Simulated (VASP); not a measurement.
# LiF (F-43m) in VASP: further runs

The runs below take LiF through single point, with PBEsol, r2SCAN, PBE.

Everything below comes from runs of VASP 6.6.1. Logs are shortened: lines on timing, memory, paths and dates and some standing lists are left out, and cuts for length are marked.

### 1 The cell of the first run

The structure is cubic, space group F-43m (No. 216). Conventional cell: a = 4.289 Å, b = 4.289 Å, c = 4.289 Å, α = 90.00°, β = 90.00°, γ = 90.00°. Within 2.5 Å of Li (site symmetry -43m) lie 4 F at 1.86 Å. Within 2.5 Å of F (site symmetry -43m) lie 4 Li at 1.86 Å.

### 2 Single point, PBEsol

INCAR

```
SYSTEM = LiF
PREC = Accurate
ENCUT = 750
EDIFF = 1E-6
ISMEAR = 0
SIGMA = 0.01
LREAL = .FALSE.
LASPH = .TRUE.
NELM = 120
ALGO = Normal
ISIF = 2
LWAVE = .FALSE.
LCHARG = .TRUE.
GGA = PS
LELF = .TRUE.
LVHAR = .TRUE.
NBANDS = 12
GGA_COMPAT = .FALSE.
```

KPOINTS

```
regular mesh
0
G
  6 6 6
  0 0 0
```

POSCAR

```
LiF
1.0
    0.0000000000      2.1446105498      2.1446105498
    2.1446105498      0.0000000000      2.1446105498
    2.1446105498      2.1446105498      0.0000000000
Li F
1 1
Direct
    0.0000000000      0.0000000000      0.0000000000
    0.2500000000      0.2500000000      0.2500000000
```

Potentials or basis: VASP PAW PBE potentials, release 64 (Li_sv, F).

Command:

```
cat potpaw_PBE.64/Li_sv/POTCAR potpaw_PBE.64/F/POTCAR > POTCAR
mpirun -np 1 vasp_std > vasp.out
```

OUTCAR:

```text
SYSTEM = LiF
   PREC = Accurate
   ENCUT = 750
   EDIFF = 1E-6
   ISMEAR = 0
   LREAL = .FALSE.
   LASPH = .TRUE.
   NELM = 120
   ISIF = 2
   GGA = PS

 ion  position               nearest neighbor table
   1  0.000  0.000  0.000-   2 1.86   2 1.86   2 1.86   2 1.86
   2  0.250  0.250  0.250-   1 1.86   1 1.86   1 1.86   1 1.86

  LATTYP: Found a face centered cubic cell.
 ALAT       =     4.2892210996

  Lattice vectors:

 A1 = (   0.0000000000,   2.1446105498,   2.1446105498)
 A2 = (   2.1446105498,   0.0000000000,   2.1446105498)
 A3 = (   2.1446105498,   2.1446105498,   0.0000000000)

Analysis of symmetry for initial positions (statically):
=====================================================================
 Subroutine PRICEL returns:
 Original cell was already a primitive cell.

 Routine SETGRP: Setting up the symmetry group for a
 face centered cubic supercell.

 Subroutine GETGRP returns: Found 24 space group operations
 (whereof 24 operations were pure point group operations)
 out of a pool of 48 trial point group operations.

The static configuration has the point symmetry T_d .

Analysis of symmetry for dynamics (positions and initial velocities):
=====================================================================
 Subroutine PRICEL returns:
 Original cell was already a primitive cell.

 Routine SETGRP: Setting up the symmetry group for a
 face centered cubic supercell.

 Subroutine GETGRP returns: Found 24 space group operations
 (whereof 24 operations were pure point group operations)
 out of a pool of 48 trial point group operations.

The dynamic configuration has the point symmetry T_d .

 Subroutine INISYM returns: Found 24 space group operations
 (whereof 24 operations are pure point group operations),
 and found     1 'primitive' translations

----------------------------------------------------------------------------------------

                                     Primitive cell

  volume of cell :      19.7276

  direct lattice vectors                    reciprocal lattice vectors
     0.000000000  2.144610550  2.144610550    -0.233142563  0.233142563  0.233142563
     2.144610550  0.000000000  2.144610550     0.233142563 -0.233142563  0.233142563
     2.144610550  2.144610550  0.000000000     0.233142563  0.233142563 -0.233142563

  length of vectors
     3.032937326  3.032937326  3.032937326     0.403814764  0.403814764  0.403814764

  position of ions in fractional coordinates (direct lattice)
     0.000000000  0.000000000  0.000000000
     0.250000000  0.250000000  0.250000000

  ion indices of the primitive-cell ions
   primitive index   ion index
                 1           1
                 2           2

----------------------------------------------------------------------------------------

 KPOINTS: regular mesh

Automatic generation of k-mesh.
 Grid dimensions read from file:
 generate k-points for:    6    6    6

 Generating k-lattice:

  Cartesian coordinates                     Fractional coordinates (reciprocal lattice)
    -0.038857094  0.038857094  0.038857094     0.166666667  0.000000000  0.000000000
     0.038857094 -0.038857094  0.038857094     0.000000000  0.166666667  0.000000000
     0.038857094  0.038857094 -0.038857094     0.000000000  0.000000000  0.166666667

  Length of vectors
     0.067302461  0.067302461  0.067302461

  Shift w.r.t. Gamma in fractional coordinates (k-lattice)
     0.000000000  0.000000000  0.000000000

 Subroutine IBZKPT returns following result:
 ===========================================

 Found     16 irreducible k-points:

 Following reciprocal coordinates:
            Coordinates               Weight
  0.000000  0.000000  0.000000      1.000000
  0.166667  0.000000  0.000000      8.000000
  0.333333  0.000000  0.000000      8.000000
  0.500000  0.000000  0.000000      4.000000
  0.166667  0.166667  0.000000      6.000000
  0.333333  0.166667  0.000000     24.000000
[... 8 lines left out ...]
 -0.333333  0.333333  0.166667     24.000000
 -0.333333  0.500000  0.166667     12.000000
   k-points           NKPTS =     16   k-points in BZ     NKDIM =     16   number of bands    NBANDS=     12
   number of dos      NEDOS =    301   number of ions     NIONS =      2
   total plane-waves  NPLWV =  21952
   dimension x,y,z NGX =    28 NGY =   28 NGZ =   28
   dimension x,y,z NGXF=    56 NGYF=   56 NGZF=   56
   ions per type =               1   1
   NGX,Y,Z   is equivalent  to a cutoff of  15.35, 15.35, 15.35 a.u.
   NGXF,Y,Z  is equivalent  to a cutoff of  30.70, 30.70, 30.70 a.u.
 SYSTEM =  LiF
   PREC   = accura    normal or accurate (medium, high low for compatibility)
   ISTART =      0    job   : 0-new  1-cont  2-samecut
   ICHARG =      2    charge: 1-file 2-atom 10-const
   ISPIN  =      1    spin polarized calculation?
   LNONCOLLINEAR =      F non collinear calculations
   LSORBIT =      F    spin-orbit coupling
   LASPH  =      T    aspherical Exc in radial PAW
   ENCUT  =  750.0 eV  55.12 Ry    7.42 a.u.   6.77  6.77  6.77*2*pi/ulx,y,z
   NELM   =    120;   NELMIN=  2; NELMDL= -5     # of ELM steps
   EDIFF  = 0.1E-05   stopping-criterion for ELM
   LREAL  =      F    real-space projection
   EDIFFG = 0.1E-04   stopping-criterion for IOM
   NSW    =      0    number of steps for IOM
   IBRION =     -1    ionic relax: 0-MD 1-quasi-New 2-CG
   NFREE  =      0    steps in history (QN), initial steepest desc. (CG)
   ISIF   =      2    stress and relaxation
   ISYM   =      2    0-nonsym 1-usesym 2-fastsym
   POTIM  = 0.5000    time-step for ionic-motion
   TEBEG  =    0.0;   TEEND  =   0.0 temperature during run
   PSTRESS=    0.0 pullay stress
   NELECT =      10.0000    total number of electrons
   NUPDOWN=      -1.0000    fix difference up-down
   EMIN   =  10.00;   EMAX   =-10.00  energy-range for DOS
   EFERMI =   0.00;   METHOD = LEGACY
   ISMEAR =     0;   SIGMA  =   0.01  broadening in eV -4-tet -1-fermi 0-gaus
   EFERMI_NEDOS =   21; number of points for ismear=-14 and -15
   IALGO  =     38    algorithm
   IMIX   =      4    mixing-type and parameters
     AMIX     =   0.40;   BMIX     =  1.00
     AMIX_MAG =   1.60;   BMIX_MAG =  1.00
  volume/ion in A,a.u.               =       9.86        66.56
  Fermi-wavevector in a.u.,A,eV,Ry     =   1.305318  2.466694 23.182363  1.703856
  Thomas-Fermi vector in A             =   2.436195
   LORBIT       =      0    0 simple, 1 ext, 2 COOP (PROOUT), +10 PAW based schemes
   GGA     = PS    functional components
   LHFCALC =     F    Hartree Fock is set to
   AEXX    =    0.0000 exact exchange contribution
   IVDW    =     0    specifies the selected vdW correction
   LEPSILON=     F    determine dielectric tensor
   LRPA    =     F    only Hartree local field effects (RPA)
 non-spin polarized calculation
 Gauss-broadening in eV      SIGMA  =   0.01
  energy-cutoff  :      750.00
  volume of cell :       19.73
 maximum number of plane-waves:       941
   NGX = 13   NGY = 13   NGZ = 13

 number of electron      10.0000003 magnetization

 Free energy of the ion-electron system (eV)
  ---------------------------------------------------
  ext. energy  EPLUGINS =         0.00000000
  ---------------------------------------------------
  free energy    TOTEN  =        -9.78518974 eV

  energy without entropy =       -9.78518974  energy(sigma->0) =       -9.78518974

 E-fermi :  -2.3911     XC(G=0):  -9.0650

 val. band max:       -2.6167029202   @ k =   0.0000   0.0000   0.0000
 cond. band min:       5.1262920876   @ k =   0.0000   0.0000   0.0000
 fundamental gap:      7.7429950078
 Fermi energy:        -2.3911287517

 k-point     1 :       0.0000    0.0000    0.0000
  band No.  band energies     occupation
      1     -42.2628      2.00000
      2     -21.8322      2.00000
      3      -2.6167      2.00000
      4      -2.6167      2.00000
      5      -2.6167      2.00000
      6       5.1263      0.00000
      7      16.7484      0.00000
      8      16.7484      0.00000
      9      16.7484      0.00000
     10      25.3453      0.00000
     11      25.3453      0.00000
     12      25.3453      0.00000

 k-point     2 :       0.1667    0.0000    0.0000
  band No.  band energies     occupation
      1     -42.2523      2.00000
      2     -21.7876      2.00000
      3      -3.1919      2.00000
      4      -2.6848      2.00000
      5      -2.6848      2.00000
      6       5.8892      0.00000
      7      16.0277      0.00000
      8      16.8595      0.00000
      9      16.8595      0.00000
     10      23.3948      0.00000
     11      23.3948      0.00000
     12      23.5087      0.00000

 k-point     3 :       0.3333    0.0000    0.0000
  band No.  band energies     occupation
      1     -42.2314      2.00000
      2     -21.6944      2.00000
      3      -4.1978      2.00000
      4      -2.8162      2.00000
      5      -2.8162      2.00000
      6       7.7009      0.00000
      7      13.8589      0.00000
      8      16.6498      0.00000
      9      16.6498      0.00000
     10      23.2474      0.00000
     11      23.2474      0.00000
     12      23.5738      0.00000
[... 166 lines left out ...]
 k-point    15 :      -0.3333    0.3333    0.1667
  band No.  band energies     occupation
      1     -42.2108      2.00000
      2     -21.6016      2.00000
      3      -4.2863      2.00000
      4      -3.4457      2.00000
      5      -3.2085      2.00000
      6       9.4690      0.00000
      7      11.9636      0.00000
      8      15.2912      0.00000
      9      17.2734      0.00000
     10      20.2896      0.00000
     11      25.2437      0.00000
     12      27.4921      0.00000

 k-point    16 :      -0.3333    0.5000    0.1667
  band No.  band energies     occupation
      1     -42.2074      2.00000
      2     -21.5880      2.00000
      3      -4.0877      2.00000
      4      -3.5636      2.00000
      5      -3.4025      2.00000
      6       8.8279      0.00000
      7      12.8862      0.00000
      8      14.7791      0.00000
      9      17.3863      0.00000
     10      19.7831      0.00000
     11      26.1485      0.00000
     12      27.4242      0.00000

------------------------ aborting loop because EDIFF is reached ----------------------------------------

  FORCE on cell =-STRESS in cart. coord.  units (eV):
  Direction    XX          YY          ZZ          XY          YZ          ZX
  --------------------------------------------------------------------------------------
  -------------------------------------------------------------------------------------
  Total        0.0906801      0.0906801      0.0906801      0.0000000     -0.0000000      0.0000000
  in kB        7.3645700      7.3645700      7.3645700      0.0000000     -0.0000000      0.0000000
  external PRESSURE =       7.3645700 kB  Pullay stress =       0.0000000 kB

 VOLUME and BASIS-vectors are now :
 -----------------------------------------------------------------------------
  energy-cutoff  :      750.00
  volume of cell :       19.73
      direct lattice vectors                 reciprocal lattice vectors
     0.000000000  2.144610550  2.144610550    -0.233142563  0.233142563  0.233142563
     2.144610550  0.000000000  2.144610550     0.233142563 -0.233142563  0.233142563
     2.144610550  2.144610550  0.000000000     0.233142563  0.233142563 -0.233142563

 POSITION                                       TOTAL-FORCE (eV/Angst)
 -----------------------------------------------------------------------------------
      0.00000      0.00000      0.00000         0.000000      0.000000      0.000000
      1.07231      1.07231      1.07231        -0.000000     -0.000000     -0.000000
 -----------------------------------------------------------------------------------
    total drift:                                0.000000      0.000000      0.000000

  FREE ENERGIE OF THE ION-ELECTRON SYSTEM (eV)
  ---------------------------------------------------
  free  energy   TOTEN  =        -9.7851897408 eV

  energy  without entropy=       -9.7851897408  energy(sigma->0) =       -9.78518974
```

Run time: 14 s. Hardware: 1 thread of Intel Xeon Platinum 8375C at 2.90GHz (Ice Lake), shared host; peak memory 0.15 GiB.

What came out:

| Item | Value |
| --- | --- |
| Free energy | -9.7852 eV |
| Pressure | 0.7 GPa |
| Band gap on the k mesh | 7.74 eV, direct |

Caveat: the k points lie up to 0.42 Å⁻¹ apart; the PAW data sets were made with another functional, which shifts forces and pressure a little. As with any semilocal functional, this PBEsol gap is likely too small.

### 3 Single point, PBEsol

INCAR

```
PREC = Accurate
ENCUT = 750
EDIFF = 1E-6
ISMEAR = 0
SIGMA = 0.01
LREAL = F
LASPH = T
NELM = 120
ALGO = Normal
ISIF = 2
LWAVE = F
LCHARG = F
GGA = PS
NBANDS = 12
GGA_COMPAT = F
```

KPOINTS

```
Automatic mesh
0
Gamma
  6 6 6
```

POSCAR is that of step 2.

Potentials or basis: VASP PAW PBE potentials, release 64 (Li_sv, F).

Command:

```
cat potpaw_PBE.64/Li_sv/POTCAR potpaw_PBE.64/F/POTCAR > POTCAR
mpirun -np 1 vasp_std > vasp.out
```

Run time: 12 s. Hardware: 1 thread of Intel Xeon Platinum 8375C at 2.90GHz (Ice Lake), shared host; peak memory 0.14 GiB.

It converged, with:

* Free energy: -9.7852 eV
* Pressure: 0.7 GPa
* Band gap on the k mesh: 7.74 eV, direct

Levels at points of the mesh, in eV from the valence-band top:
| k point | band 3 | band 4 | band 5 | band 6 | band 7 | band 8 |
| --- | --- | --- | --- | --- | --- | --- |
| (0.00, 0.00, 0.00) | 0.00 | 0.00 | 0.00 | 7.74 | 19.37 | 19.37 |
| (0.50, 0.00, 0.00) | -2.03 | -0.26 | -0.26 | 11.80 | 14.81 | 19.00 |
| (0.50, 0.50, 0.00) | -1.43 | -0.81 | -0.81 | 10.40 | 15.79 | 19.40 |

Caveat: the k points lie up to 0.42 Å⁻¹ apart; the PAW data sets were made with another functional, which shifts forces and pressure a little. A hybrid or GW would open this gap; PBEsol tends to underestimate it.

### 4 Single point, r2SCAN

POSCAR is that of step 3.

INCAR.step1

```
SYSTEM = LiF
  PREC = Accurate
  ENCUT = 830
  ISMEAR = 0
  SIGMA = 0.01
  LREAL = .False.
  LASPH = .True.
  NELM = 120
  NBANDS = 12
  GGA = PE
  ALGO = Normal
  EDIFF = 1E-5
  LWAVE = .True.
  LCHARG = .False.
  GGA_COMPAT = .False.
```

INCAR.step2

```
SYSTEM = LiF
  PREC = Accurate
  ENCUT = 830
  EDIFF = 1E-6
  ISMEAR = 0
  SIGMA = 0.01
  LREAL = .False.
  LASPH = .True.
  NELM = 120
  ALGO = Normal
  ISIF = 2
  LWAVE = .False.
  LCHARG = .False.
  METAGGA = R2SCAN
  LMIXTAU = .True.
  NBANDS = 12
  ISTART = 1
  GGA_COMPAT = .False.
```

KPOINTS

```
regular mesh
0
Gamma
  6 6 6
  0 0 0
```

Command:

```
cat potpaw_PBE.64/Li_sv/POTCAR potpaw_PBE.64/F/POTCAR > POTCAR
cp INCAR.step1 INCAR
mpirun -np 1 vasp_std > vasp.out
cp INCAR.step2 INCAR
mpirun -np 1 vasp_std > vasp.out
```

Run time: 54 s. Hardware: 1 thread of Intel Xeon Platinum 8375C at 2.90GHz (Ice Lake), shared host; peak memory 0.15 GiB.

The run converged. Its results:

| Property | Result |
| --- | --- |
| Free energy | -11.8129 eV |
| Pressure | 0.0 GPa |
| Band gap on the k mesh | 8.76 eV, direct |

Levels at points of the mesh, in eV from the valence-band top:
```tsv
k point	band 1	band 2	band 3	band 4	band 5	band 6	band 7	band 8	band 9	band 10
(0.00, 0.00, 0.00)	-41.43	-20.45	0.00	0.00	0.00	8.76	21.06	21.06	21.06	29.29
(0.50, 0.00, 0.00)	-41.39	-20.29	-1.97	-0.26	-0.26	12.87	16.05	20.49	20.49	27.72
(0.50, 0.50, 0.00)	-41.38	-20.24	-1.38	-0.80	-0.80	11.36	17.01	20.98	20.98	23.45
```

Caveat: the k points lie up to 0.42 Å⁻¹ apart; the PAW data sets were made with another functional, which shifts forces and pressure a little. r2SCAN opens gaps a little over a GGA but as a rule still falls short of measured ones.

### 5 Single point, PBE

INCAR

```
SYSTEM = LiF
  ALGO = Normal
  EDIFF = 1E-6
  ENCUT = 750
  GGA = PE
  GGA_COMPAT = .FALSE.
  ISIF = 2
  ISMEAR = 0
  LASPH = .TRUE.
  LCHARG = .FALSE.
  LREAL = .FALSE.
  LWAVE = .FALSE.
  NBANDS = 12
  NELM = 120
  PREC = Accurate
  SIGMA = 0.01
```

KPOINTS

```
k-points
0
G
  10 10 10
  0 0 0
```

POSCAR is that of step 4.

Command:

```
cat potpaw_PBE.64/Li_sv/POTCAR potpaw_PBE.64/F/POTCAR > POTCAR
mpirun -np 1 vasp_std > vasp.out
```

Run time: 26 s. Hardware: 1 thread of Intel Xeon Platinum 8375C at 2.90GHz (Ice Lake), shared host; peak memory 0.16 GiB.

The run converged. Its results:

| Quantity | Value |
| --- | --- |
| Free energy | -9.6249 eV |
| Pressure | 2.6 GPa |
| Band gap on the k mesh | 7.92 eV, direct |

Levels at points of the mesh, in eV from the valence-band top:
```tsv
k point	band 3	band 4	band 5	band 6	band 7	band 8
(0.00, 0.00, 0.00)	0.00	0.00	0.00	7.92	19.50	19.50
(0.50, 0.00, 0.00)	-2.00	-0.26	-0.26	11.97	14.98	19.14
(0.50, 0.50, 0.00)	-1.41	-0.80	-0.80	10.61	15.99	19.54
```

A k mesh can miss the band edges. PBE gaps usually lie below the measured ones, often by a third to a half.

### 6 The runs side by side

```tsv
level	k mesh	cutoff (eV)	gap on the mesh (eV)	pressure (GPa)
PBEsol	6 × 6 × 6	750	7.74	0.7
r2SCAN	6 × 6 × 6	830	8.76	0.0
PBE	10 × 10 × 10	750	7.92	2.6
```

Alike in all rows: task single point; potentials or basis VASP PAW PBE potentials, release 64 (Li_sv, F); no spin polarisation; cell as given; smearing gaussian 0.01 eV.

Caveats: some runs use coarse meshes; the PAW data sets were made with another functional, which shifts forces and pressure a little (some runs).

Total energies depend on the potentials used, so only differences within one code and one set of settings carry meaning.
